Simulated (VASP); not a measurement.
Set up this calculation in VASP 6.6.1, as the native input.

| Property | Result |
| --- | --- |
| Task | single point |
| Functional | PBEsol |
| Potentials or basis | VASP PAW PBE potentials, release 64 (Mg, Se) |
| Cutoff | 600 eV |
| k mesh | 6 × 6 × 6 |
| Occupations | gaussian, width 0.02 eV |
| Spin | no spin polarisation |
| Dipole correction | no |
| Further INCAR settings | ALGO = Normal; EDIFF = 1e-06; NBANDS = 11 |

The structure of MgSe lies in POSCAR:

```
MgSe
1.0
    0.0170166644      2.9811999502      2.9516469640
    2.9811999502      0.0170166644      2.9516469640
    2.9982166146      2.9982166146      0.0000000000
Mg Se
1 1
Direct
    0.0011469352      0.0011469352     -0.0011469352
    0.2488530648      0.2488530648      0.2511469352
```

This cell differs from its parent crystal: strained cell.

The input as run:

INCAR

```
PREC = Accurate ; ENCUT = 600
EDIFF = 1E-6 ; ISMEAR = 0
SIGMA = 0.02 ; LREAL = False
LASPH = True ; NELM = 120
ALGO = Normal ; ISIF = 2
LWAVE = False ; LCHARG = False
GGA = PS ; NBANDS = 11
GGA_COMPAT = False
```

KPOINTS

```
Automatic mesh
0
Gamma
  6 6 6
```

Potentials or basis: VASP PAW PBE potentials, release 64 (Mg, Se).

Command:

```bash
$ cat potpaw_PBE.64/Mg/POTCAR potpaw_PBE.64/Se/POTCAR > POTCAR
$ mpirun -np 1 vasp_std > vasp.out
```

It gave:

```json
{"Pressure": "-0.1 GPa", "Band gap on the k mesh": "2.48 eV"}
```

Caveat: the cell differs from its parent crystal (strained cell); the PAW data sets were made with another functional, which shifts forces and pressure a little.

Wall time 14 s on 1 thread of Intel(R) Xeon(R) 6975P-C (Granite Rapids), on a shared host, peak memory 0.22 GiB.
